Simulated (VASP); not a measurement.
# Si3B (Pm-3m) in VASP: single point with PBE

Aim: the single point of Si3B with PBE.

All numbers are computed with VASP 6.6.1; they aren't measurements. Logs are shortened: lines on timing, memory, paths and dates and some standing lists are left out, and cuts for length are marked.

## Step 1: The cell of the first run

The structure is cubic, space group Pm-3m (No. 221). Conventional cell: a = 6.419 Å, b = 6.419 Å, c = 6.419 Å, α = 90.00°, β = 90.00°, γ = 90.00°. Si (site symmetry 4mm) has 1 B at 2.00 Å and 1 Si at 2.41 Å within 2.7 Å. B (site symmetry m-3m) has 6 Si at 2.00 Å within 2.7 Å.

The cell was generated, and may not be a known phase.

## Step 2: Single point, PBE

Contents of INCAR:

```
SYSTEM = Si3B
PREC = Accurate
ENCUT = 500
EDIFF = 1E-6
ISMEAR = 0
SIGMA = 0.2
LREAL = .FALSE.
LASPH = .TRUE.
NELM = 120
ALGO = Normal
ISIF = 2
LWAVE = .FALSE.
LCHARG = .TRUE.
GGA = PE
LELF = .TRUE.
LVHAR = .TRUE.
NBANDS = 25
GGA_COMPAT = .FALSE.
```

Contents of KPOINTS:

```
Automatic mesh
0
G
  4 4 4
  0 0 0
```

Contents of POSCAR:

```
Si3B
1.0
    6.4194698735      0.0000000000      0.0000000000
    0.0000000000      6.4194698735      0.0000000000
    0.0000000000      0.0000000000      6.4194698735
Si B
6 2
Direct
    0.8119297810      0.5000000000      0.5000000000
    0.1880702190      0.5000000000      0.5000000000
    0.5000000000      0.8119297810      0.5000000000
    0.5000000000      0.1880702190      0.5000000000
    0.5000000000      0.5000000000      0.8119297810
    0.5000000000      0.5000000000      0.1880702190
    0.0000000000      0.0000000000      0.0000000000
    0.5000000000      0.5000000000      0.5000000000
```

Potentials or basis: VASP PAW PBE potentials, release 64 (Si, B).

Started as:

```sh
$ cat potpaw_PBE.64/Si/POTCAR potpaw_PBE.64/B/POTCAR > POTCAR
$ mpirun -np 1 vasp_std > vasp.out
```

OUTCAR:

```text
SYSTEM = Si3B
   PREC = Accurate
   ENCUT = 500
   EDIFF = 1E-6
   ISMEAR = 0
   LREAL = .FALSE.
   LASPH = .TRUE.
   NELM = 120
   ISIF = 2
   GGA = PE

 ion  position               nearest neighbor table
   1  0.812  0.500  0.500-   8 2.00   2 2.41   4 2.83   5 2.83   6 2.83   3 2.83
   2  0.188  0.500  0.500-   8 2.00   1 2.41   4 2.83   5 2.83   6 2.83   3 2.83
   3  0.500  0.812  0.500-   8 2.00   4 2.41   1 2.83   5 2.83   6 2.83   2 2.83
   4  0.500  0.188  0.500-   8 2.00   3 2.41   1 2.83   5 2.83   6 2.83   2 2.83
   5  0.500  0.500  0.812-   8 2.00   6 2.41   3 2.83   4 2.83   1 2.83   2 2.83
   6  0.500  0.500  0.188-   8 2.00   5 2.41   3 2.83   4 2.83   1 2.83   2 2.83
   7  0.000  0.000  0.000-
   8  0.500  0.500  0.500-   1 2.00   2 2.00   3 2.00   4 2.00   5 2.00   6 2.00

  LATTYP: Found a simple cubic cell.
 ALAT       =     6.4194698735

  Lattice vectors:

 A1 = (   6.4194698735,   0.0000000000,   0.0000000000)
 A2 = (   0.0000000000,   6.4194698735,   0.0000000000)
 A3 = (   0.0000000000,   0.0000000000,   6.4194698735)

Analysis of symmetry for initial positions (statically):
=====================================================================
 Subroutine PRICEL returns:
 Original cell was already a primitive cell.

 Routine SETGRP: Setting up the symmetry group for a
 simple cubic supercell.

 Subroutine GETGRP returns: Found 48 space group operations
 (whereof 48 operations were pure point group operations)
 out of a pool of 48 trial point group operations.

The static configuration has the point symmetry O_h .

Analysis of symmetry for dynamics (positions and initial velocities):
=====================================================================
 Subroutine PRICEL returns:
 Original cell was already a primitive cell.

 Routine SETGRP: Setting up the symmetry group for a
 simple cubic supercell.

 Subroutine GETGRP returns: Found 48 space group operations
 (whereof 48 operations were pure point group operations)
 out of a pool of 48 trial point group operations.

The dynamic configuration has the point symmetry O_h .

 Subroutine INISYM returns: Found 48 space group operations
 (whereof 48 operations are pure point group operations),
 and found     1 'primitive' translations

----------------------------------------------------------------------------------------

                                     Primitive cell

  volume of cell :     264.5437

  direct lattice vectors                    reciprocal lattice vectors
     6.419469873  0.000000000  0.000000000     0.155776103  0.000000000  0.000000000
     0.000000000  6.419469873  0.000000000     0.000000000  0.155776103  0.000000000
     0.000000000  0.000000000  6.419469873     0.000000000  0.000000000  0.155776103

  length of vectors
     6.419469873  6.419469873  6.419469873     0.155776103  0.155776103  0.155776103

  position of ions in fractional coordinates (direct lattice)
     0.811929781  0.500000000  0.500000000
     0.188070219  0.500000000  0.500000000
     0.500000000  0.811929781  0.500000000
     0.500000000  0.188070219  0.500000000
     0.500000000  0.500000000  0.811929781
     0.500000000  0.500000000  0.188070219
     0.000000000  0.000000000  0.000000000
     0.500000000  0.500000000  0.500000000

  ion indices of the primitive-cell ions
   primitive index   ion index
                 1           1
                 2           2
                 3           3
                 4           4
                 5           5
                 6           6
                 7           7
                 8           8

----------------------------------------------------------------------------------------

 KPOINTS: Automatic mesh

Automatic generation of k-mesh.
 Grid dimensions read from file:
 generate k-points for:    4    4    4

 Generating k-lattice:

  Cartesian coordinates                     Fractional coordinates (reciprocal lattice)
     0.038944026  0.000000000  0.000000000     0.250000000  0.000000000  0.000000000
     0.000000000  0.038944026  0.000000000     0.000000000  0.250000000  0.000000000
     0.000000000  0.000000000  0.038944026     0.000000000  0.000000000  0.250000000

  Length of vectors
     0.038944026  0.038944026  0.038944026

  Shift w.r.t. Gamma in fractional coordinates (k-lattice)
     0.000000000  0.000000000  0.000000000

 Subroutine IBZKPT returns following result:
 ===========================================

 Found     10 irreducible k-points:

 Following reciprocal coordinates:
            Coordinates               Weight
  0.000000  0.000000  0.000000      1.000000
  0.250000  0.000000  0.000000      6.000000
  0.500000  0.000000  0.000000      3.000000
  0.250000  0.250000  0.000000     12.000000
  0.500000  0.250000  0.000000     12.000000
  0.500000  0.500000  0.000000      3.000000
  0.250000  0.250000  0.250000      8.000000
  0.500000  0.250000  0.250000     12.000000
  0.500000  0.500000  0.250000      6.000000
  0.500000  0.500000  0.500000      1.000000
   k-points           NKPTS =     10   k-points in BZ     NKDIM =     10   number of bands    NBANDS=     25
   number of dos      NEDOS =    301   number of ions     NIONS =      8
   total plane-waves  NPLWV = 110592
   dimension x,y,z NGX =    48 NGY =   48 NGZ =   48
   dimension x,y,z NGXF=    96 NGYF=   96 NGZF=   96
   ions per type =               6   2
   NGX,Y,Z   is equivalent  to a cutoff of  12.43, 12.43, 12.43 a.u.
   NGXF,Y,Z  is equivalent  to a cutoff of  24.86, 24.86, 24.86 a.u.
 SYSTEM =  Si3B
   PREC   = accura    normal or accurate (medium, high low for compatibility)
   ISTART =      0    job   : 0-new  1-cont  2-samecut
   ICHARG =      2    charge: 1-file 2-atom 10-const
   ISPIN  =      1    spin polarized calculation?
   LNONCOLLINEAR =      F non collinear calculations
   LSORBIT =      F    spin-orbit coupling
   LASPH  =      T    aspherical Exc in radial PAW
   ENCUT  =  500.0 eV  36.75 Ry    6.06 a.u.  11.70 11.70 11.70*2*pi/ulx,y,z
   NELM   =    120;   NELMIN=  2; NELMDL= -5     # of ELM steps
   EDIFF  = 0.1E-05   stopping-criterion for ELM
   LREAL  =      F    real-space projection
   EDIFFG = 0.1E-04   stopping-criterion for IOM
   NSW    =      0    number of steps for IOM
   IBRION =     -1    ionic relax: 0-MD 1-quasi-New 2-CG
   NFREE  =      0    steps in history (QN), initial steepest desc. (CG)
   ISIF   =      2    stress and relaxation
   ISYM   =      2    0-nonsym 1-usesym 2-fastsym
   POTIM  = 0.5000    time-step for ionic-motion
   TEBEG  =    0.0;   TEEND  =   0.0 temperature during run
   PSTRESS=    0.0 pullay stress
   NELECT =      30.0000    total number of electrons
   NUPDOWN=      -1.0000    fix difference up-down
   EMIN   =  10.00;   EMAX   =-10.00  energy-range for DOS
   EFERMI =   0.00;   METHOD = LEGACY
   ISMEAR =     0;   SIGMA  =   0.20  broadening in eV -4-tet -1-fermi 0-gaus
   EFERMI_NEDOS =   21; number of points for ismear=-14 and -15
   IALGO  =     38    algorithm
   IMIX   =      4    mixing-type and parameters
     AMIX     =   0.40;   BMIX     =  1.00
     AMIX_MAG =   1.60;   BMIX_MAG =  1.00
  volume/ion in A,a.u.               =      33.07       223.15
  Fermi-wavevector in a.u.,A,eV,Ry     =   0.792409  1.497436  8.543262  0.627912
  Thomas-Fermi vector in A             =   1.898142
   LORBIT       =      0    0 simple, 1 ext, 2 COOP (PROOUT), +10 PAW based schemes
   GGA     = PE    functional components
   LHFCALC =     F    Hartree Fock is set to
   AEXX    =    0.0000 exact exchange contribution
   IVDW    =     0    specifies the selected vdW correction
   LEPSILON=     F    determine dielectric tensor
   LRPA    =     F    only Hartree local field effects (RPA)
 non-spin polarized calculation
 Gauss-broadening in eV      SIGMA  =   0.20
  energy-cutoff  :      500.00
  volume of cell :      264.54
 maximum number of plane-waves:      6776
 NGX is ok and might be reduce to    48

 number of electron      30.0000005 magnetization

 Free energy of the ion-electron system (eV)
  ---------------------------------------------------
  ext. energy  EPLUGINS =         0.00000000
  ---------------------------------------------------
  free energy    TOTEN  =       -30.22942274 eV

  energy without entropy =      -30.10733361  energy(sigma->0) =      -30.16837818

 E-fermi :   1.1694     XC(G=0):  -6.9057

 val. band max:        1.1530275220   @ k =   0.5000   0.2500   0.2500
 cond. band min:       1.2413309965   @ k =   0.2500   0.2500   0.2500
 fundamental gap:      0.0883034745
 Fermi energy:         1.1693562205

 k-point     1 :       0.0000    0.0000    0.0000
  band No.  band energies     occupation
      1     -11.7497      2.00000
      2      -7.0980      2.00000
      3      -7.0980      2.00000
      4      -7.0980      2.00000
      5      -6.4375      2.00000
      6      -6.4375      2.00000
[... 17 lines left out ...]
     24       2.8293      0.00000
     25       2.8293      0.00000

 k-point     2 :       0.2500    0.0000    0.0000
  band No.  band energies     occupation
      1     -11.7091      2.00000
      2      -7.8309      2.00000
      3      -7.0874      2.00000
      4      -7.0874      2.00000
      5      -6.4341      2.00000
      6      -5.9433      2.00000
[... 17 lines left out ...]
     24       2.8598      0.00000
     25       3.4920      0.00000

 k-point     3 :       0.5000    0.0000    0.0000
  band No.  band energies     occupation
      1     -11.6659      2.00000
      2      -8.2091      2.00000
      3      -7.0766      2.00000
      4      -7.0766      2.00000
      5      -6.4307      2.00000
      6      -5.8676      2.00000
[... 17 lines left out ...]
     24       3.7976      0.00000
     25       3.7976      0.00000

 k-point     4 :       0.2500    0.2500    0.0000
  band No.  band energies     occupation
      1     -11.6677      2.00000
      2      -7.8488      2.00000
      3      -7.7896      2.00000
      4      -7.0768      2.00000
      5      -6.1986      2.00000
      6      -5.1165      2.00000
[... 17 lines left out ...]
     24       3.2159      0.00000
     25       5.1463      0.00000

 k-point     5 :       0.5000    0.2500    0.0000
  band No.  band energies     occupation
      1     -11.6234      2.00000
      2      -8.2005      2.00000
      3      -7.8093      2.00000
      4      -7.0662      2.00000
      5      -6.1764      2.00000
      6      -4.9165      2.00000
[... 17 lines left out ...]
     24       3.8062      0.00000
     25       3.9565      0.00000

 k-point     6 :       0.5000    0.5000    0.0000
  band No.  band energies     occupation
      1     -11.5779      2.00000
      2      -8.1919      2.00000
      3      -8.1919      2.00000
      4      -7.0556      2.00000
      5      -6.1516      2.00000
      6      -4.4227      2.00000
[... 17 lines left out ...]
     24       3.6532      0.00000
     25       3.9665      0.00000

 k-point     7 :       0.2500    0.2500    0.2500
  band No.  band energies     occupation
      1     -11.6253      2.00000
      2      -7.8409      2.00000
      3      -7.8409      2.00000
      4      -7.7388      2.00000
      5      -5.1100      2.00000
      6      -5.1100      2.00000
[... 17 lines left out ...]
     24       5.1294      0.00000
     25       5.1294      0.00000

 k-point     8 :       0.5000    0.2500    0.2500
  band No.  band energies     occupation
      1     -11.5799      2.00000
      2      -8.1924      2.00000
      3      -7.8329      2.00000
      4      -7.7611      2.00000
      5      -5.1034      2.00000
      6      -4.7876      2.00000
[... 17 lines left out ...]
     24       3.9803      0.00000
     25       4.0053      0.00000

 k-point     9 :       0.5000    0.5000    0.2500
  band No.  band energies     occupation
      1     -11.5332      2.00000
      2      -8.1843      2.00000
      3      -8.1843      2.00000
      4      -7.7875      2.00000
      5      -4.9491      2.00000
      6      -4.4076      2.00000
[... 17 lines left out ...]
     24       3.5565      0.00000
     25       4.0330      0.00000

 k-point    10 :       0.5000    0.5000    0.5000
  band No.  band energies     occupation
      1     -11.4851      2.00000
      2      -8.1766      2.00000
      3      -8.1766      2.00000
      4      -8.1766      2.00000
      5      -4.3921      2.00000
      6      -3.6249      2.00000
[... 17 lines left out ...]
     24       3.4664      0.00000
     25       3.4664      0.00000

------------------------ aborting loop because EDIFF is reached ----------------------------------------

  FORCE on cell =-STRESS in cart. coord.  units (eV):
  Direction    XX          YY          ZZ          XY          YZ          ZX
  --------------------------------------------------------------------------------------
  -------------------------------------------------------------------------------------
  Total        0.1390155      0.1390155      0.1390155     -0.0000000     -0.0000000      0.0000000
  in kB        0.8419307      0.8419307      0.8419307     -0.0000000     -0.0000000      0.0000000
  external PRESSURE =       0.8419307 kB  Pullay stress =       0.0000000 kB

 VOLUME and BASIS-vectors are now :
 -----------------------------------------------------------------------------
  energy-cutoff  :      500.00
  volume of cell :      264.54
      direct lattice vectors                 reciprocal lattice vectors
     6.419469873  0.000000000  0.000000000     0.155776103  0.000000000  0.000000000
     0.000000000  6.419469873  0.000000000     0.000000000  0.155776103  0.000000000
     0.000000000  0.000000000  6.419469873     0.000000000  0.000000000  0.155776103

 POSITION                                       TOTAL-FORCE (eV/Angst)
 -----------------------------------------------------------------------------------
      5.21216      3.20973      3.20973        -0.029885     -0.000000      0.000000
      1.20731      3.20973      3.20973         0.029885      0.000000     -0.000000
      3.20973      5.21216      3.20973         0.000000     -0.029885      0.000000
      3.20973      1.20731      3.20973        -0.000000      0.029885     -0.000000
      3.20973      3.20973      5.21216        -0.000000     -0.000000     -0.029885
      3.20973      3.20973      1.20731         0.000000      0.000000      0.029885
      0.00000      0.00000      0.00000         0.000000      0.000000      0.000000
      3.20973      3.20973      3.20973         0.000000      0.000000      0.000000
 -----------------------------------------------------------------------------------
    total drift:                               -0.000000     -0.000000     -0.000000

  FREE ENERGIE OF THE ION-ELECTRON SYSTEM (eV)
  ---------------------------------------------------
  free  energy   TOTEN  =       -30.2294227438 eV

  energy  without entropy=      -30.1073336114  energy(sigma->0) =      -30.16837818
```

Run time: 55 s. Hardware: 1 thread of Intel Xeon 8481C, shared host; peak memory 0.34 GiB.

What came out:

```
Free energy            : -30.2294 eV
Pressure               : 0.1 GPa
Largest force          : 0.030 eV/Å
Band gap on the k mesh : zero (bands 15 and 16 overlap by 0.69 eV)
```

Forces on the atoms (eV/Å):
```
Si  -0.030  0.000  0.000
Si   0.030  0.000  0.000
Si   0.000 -0.030  0.000
Si   0.000  0.030  0.000
Si   0.000  0.000 -0.030
Si   0.000  0.000  0.030
B    0.000  0.000  0.000
B    0.000  0.000  0.000
```

Levels at points of the mesh, in eV from the Fermi level:
```tsv
k point	band 12	band 13	band 14	band 15	band 16	band 17	band 18	band 19
(0.00, 0.00, 0.00)	-0.46	-0.46	-0.46	-0.16	-0.16	-0.16	0.83	0.83
(0.50, 0.00, 0.00)	-1.55	-0.36	-0.22	-0.13	-0.13	0.24	0.41	0.41
(0.50, 0.50, 0.00)	-2.33	-2.33	-0.64	-0.64	0.27	0.72	0.72	0.93
(0.50, 0.50, 0.50)	-2.97	-2.97	-2.02	0.43	0.43	0.43	1.58	1.58
```

The gap in the log of VASP goes by the Fermi energy; the results here count the filled bands.